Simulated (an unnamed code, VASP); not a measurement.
**Two plane-wave programs on FeCo3**

The input INCAR:

```
PREC = Accurate
ENCUT = 690
EDIFF = 1E-6
ISMEAR = 0
SIGMA = 0.1
LREAL = F
LASPH = T
NELM = 120
ALGO = Normal
ISIF = 2
LWAVE = F
LCHARG = F
GGA = PS
NBANDS = 42
GGA_COMPAT = F
```

KPOINTS

```
regular mesh
0
Gamma
  12 12 12
```

POSCAR

```
FeCo3
1.0
    3.3623419630      0.0000000000      0.0000000000
    0.0000000000      3.3623419630      0.0000000000
    0.0000000000      0.0000000000      3.3623419630
Fe Co
1 3
Direct
    0.0000000000      0.0000000000      0.0000000000
    0.5000000000      0.5000000000      0.0000000000
    0.5000000000      0.0000000000      0.5000000000
    0.0000000000      0.5000000000      0.5000000000
```

Input for the unnamed code:

```yaml
crystal:
  lattice:
    - [3.362341963, 0.0, 0.0]
    - [0.0, 3.362341963, 0.0]
    - [0.0, 0.0, 3.362341963]
  atoms:
    - { symbol: Fe, position: [0.0, 0.0, 0.0] }
    - { symbol: Co, position: [0.5, 0.5, 0.0] }
    - { symbol: Co, position: [0.5, 0.0, 0.5] }
    - { symbol: Co, position: [0.0, 0.5, 0.5] }
basis:
  ecutwfc: 420
kpoints:
  mp_grid: { grid: [12, 12, 12] }
hamiltonian:
  xc: pbesol
scf:
  occupations: { method: gaussian, width: 0.1 }
  lower_state_search: "off"
output:
  forces: true
  stress: true
  eigenvalues: true
```

Alike in both runs: task single point; functional PBEsol; k mesh 12 × 12 × 12; occupations gaussian, width 0.1 eV; no spin polarisation.

|  | VASP | unnamed code |
| --- | --- | --- |
| version | VASP 6.6.1 | unnamed code |
| potentials or method | VASP PAW PBE potentials, release 64 (Fe_sv, Co_sv) | scalar-relativistic, plane waves, PAW |
| plane-wave cutoff (eV) | 690 | 420 |
| valence electrons in the cell | 67 | 67 |

|  | VASP | unnamed code | unnamed code less VASP |
| --- | --- | --- | --- |
| gap on the k mesh at the Fermi level (eV) | none | none | - |
| pressure (GPa) | 10.8 | 12.4 | +1.61 |

VASP's potentials were made for PBE, not for PBEsol. A gap of «none» marks a metal or a gap that the smearing closes. The functional is the same, so the differences come from potentials, cutoffs and numerics.

Cost of the runs:

- unnamed code: 9.7 s of wall time on 1 thread of an Intel Xeon Platinum 8259CL (Skylake/Cascade Lake), started by `dft run input.yaml --threads 1 --pin off --max-ram 2560MiB --backend cpu --events-out ev --progress --plain --runs-dir out`.

Each time is that of a single run on a shared host, so it is rough. A time includes anything else that the run computed. The unnamed code was a development build. These times show the scale of the cost.
